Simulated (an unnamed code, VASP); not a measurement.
Hg: VASP beside the unnamed code

Contents of INCAR:

```
SYSTEM = Hg
PREC     = Accurate       ! precision mode
ENCUT    = 550            ! plane-wave cutoff, eV
EDIFF    = 1E-7           ! SCF threshold, eV
ISMEAR   = -1             ! smearing method
SIGMA    = 0.1            ! smearing width, eV
LREAL    = .False.        ! projectors in reciprocal space
LASPH    = .True.         ! aspherical terms in the spheres
NELM     = 120            ! most SCF steps
ALGO     = Normal         ! electronic algorithm
ISIF     = 3              ! what is computed and relaxed
LWAVE    = .False.        ! write WAVECAR
LCHARG   = .False.        ! write CHGCAR
GGA      = RE             ! functional
IBRION   = 2              ! ionic algorithm
NSW      = 80             ! ionic steps
EDIFFG   = -0.01          ! ionic threshold
GGA_COMPAT= .False.      
NELMIN   = 4
```

File KPOINTS:

```
Automatic mesh
0
Gamma
  9 9 9
  0 0 0
```

The input POSCAR:

```
Hg
1.0
    0.0000000000      3.1463715427      3.1463715427
    3.1463715427      0.0000000000      3.1463715427
    3.1463715427      3.1463715427      0.0000000000
Hg
2
Direct
    0.1250000000      0.1250000000      0.1250000000
    0.8750000000      0.8750000000      0.8750000000
```

Input for the unnamed code:

```yaml
crystal:
  lattice:
    - [0.0, 3.1463715427, 3.1463715427]
    - [3.1463715427, 0.0, 3.1463715427]
    - [3.1463715427, 3.1463715427, 0.0]
  atoms:
    - { symbol: Hg, position: [0.125, 0.125, 0.125] }
    - { symbol: Hg, position: [0.875, 0.875, 0.875] }
hamiltonian:
  xc: revpbe
  pseudopotentials:
    kind: paw
    paw:
      Hg: "pseudopotentials/Hg.paw"
basis:
  ecutwfc: 420
  fft_grid_basis: typed
kpoints:
  mp_grid: { grid: [9, 9, 9], shift: [0, 0, 0] }
magnetization:
  spin_polarized: false
scf:
  occupations: { method: fermi_dirac, width: 0.1 }
relax:
  max_steps: 60
  f_tol: 0.01
  cell: {}
```

Alike in both runs: task relaxation of cell and atoms; functional revPBE; k mesh 9 × 9 × 9; occupations fermi-dirac, width 0.1 eV; no spin polarisation.

```csv
,VASP,unnamed code
version,VASP 6.6.1,unnamed code
potentials or method,"VASP PAW PBE potentials, release 64 (Hg_sv_GW), cutoff 550 eV","plane waves (420 eV) with PAW, scalar-relativistic"
valence electrons in the cell,40,40
```

VASP gave:

```
relaxed volume (Å³/atom)                                                      : 43.57
relaxed length of the cell vector where the two differ most in proportion (Å) : 4.976
```

Estimate the unnamed code's values.

relaxed volume (Å³/atom): 139.63; relaxed length of the cell vector where the two differ most in proportion (Å): 7.337.

VASP's potentials were made for PBE, not for revPBE. One of these differences is far larger than is usual between the two programs; its cause wasn't traced.

Spin-orbit coupling is off throughout. Noted on VASP's run: the volume moved by over 15 %.
